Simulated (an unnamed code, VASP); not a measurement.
K3Pt in VASP and in the unnamed code

Contents of POSCAR:

```
K3Pt
1.0
    5.0624710000      0.0000000000      0.0000000000
    0.0000000000      5.0624710000      0.0000000000
    0.0000000000      0.0000000000      5.0624710000
Pt K
1 3
Direct
    0.0000000000      0.0000000000      0.0000000000
    0.0000000000      0.5000000000      0.5000000000
    0.5000000000      0.0000000000      0.5000000000
    0.5000000000      0.5000000000      0.0000000000
```

File INCAR.step1:

```
PREC = Accurate
ENCUT = 550
ISMEAR = -1
SIGMA = 0.1
LREAL = F
LASPH = T
NELM = 120
NBANDS = 26
GGA = PE
ALGO = Normal
EDIFF = 1E-5
LWAVE = T
LCHARG = F
GGA_COMPAT = F
```

Contents of INCAR.step2:

```
PREC = Accurate
ENCUT = 550
EDIFF = 1E-6
ISMEAR = -1
SIGMA = 0.1
LREAL = F
LASPH = T
NELM = 120
ALGO = Normal
ISIF = 2
LWAVE = F
LCHARG = F
METAGGA = R2SCAN
LMIXTAU = T
NBANDS = 26
ISTART = 1
GGA_COMPAT = F
```

Contents of KPOINTS:

```
Automatic mesh
0
Gamma
  7 7 7
```

Input for the unnamed code:

```yaml
crystal:
  lattice:
    - [5.062471, 0.0, 0.0]
    - [0.0, 5.062471, 0.0]
    - [0.0, 0.0, 5.062471]
  atoms:
    - { symbol: Pt, position: [0.0, 0.0, 0.0] }
    - { symbol: K, position: [0.0, 0.5, 0.5] }
    - { symbol: K, position: [0.5, 0.0, 0.5] }
    - { symbol: K, position: [0.5, 0.5, 0.0] }
  symmetry: { tolerance: 0.0003 }
kpoints:
  mp_grid: { grid: [7, 7, 7], shift: [0, 0, 0] }
  band_path:
    path:
      - [0.0, 0.0, 0.0]
      - [0.0, 0.5, 0.0]
      - [0.5, 0.5, 0.0]
      - [0.0, 0.0, 0.0]
      - [0.5, 0.5, 0.5]
      - [0.0, 0.5, 0.0]
      - [0.5, 0.5, 0.5]
      - [0.5, 0.5, 0.0]
    npoints: 8
magnetization:
  spin_polarized: false
scf:
  occupations: { method: fermi_dirac }
  lower_state_search: "off"
  max_iter: 200
hamiltonian:
  pseudopotentials: { kind: paw }
  xc: r2scan
basis:
  ecutwfc: 500
  fft_grid_basis: typed
output:
  forces: true
  stress: true
  eigenvalues: true
  bader: true
  populations: true
  elf: true
  write_potential: true
  volumetric_format: npy
  dos:
    e_range: [-12, 8]
    de: 0.05
    projected: { site_lists: { K: [K], Pt: [Pt] } }
checkpoint:
  read: saved_state
```

Alike in both runs: task single point; functional r2SCAN; k mesh 7 × 7 × 7; no spin polarisation.

|  | VASP | unnamed code |
| --- | --- | --- |
| version | VASP 6.6.1 | unnamed code |
| potentials or method | VASP PAW PBE potentials, release 64 (Pt, K_sv), cutoff 550 eV | PAW plane waves |
| occupations | fermi-dirac, width 0.1 eV | fermi-dirac |
| valence electrons in the cell | 37 | 45 |

|  | VASP | unnamed code | unnamed code less VASP |
| --- | --- | --- | --- |
| pressure (GPa) | 0.6 | 0.6 | -0.02 |

VASP's potentials were made for PBE, not for r2SCAN. VASP's potentials hold 37 valence electrons a cell and the unnamed code's 45, so a difference there can come from the potentials and not from the codes.

Neither program's run includes spin-orbit coupling.
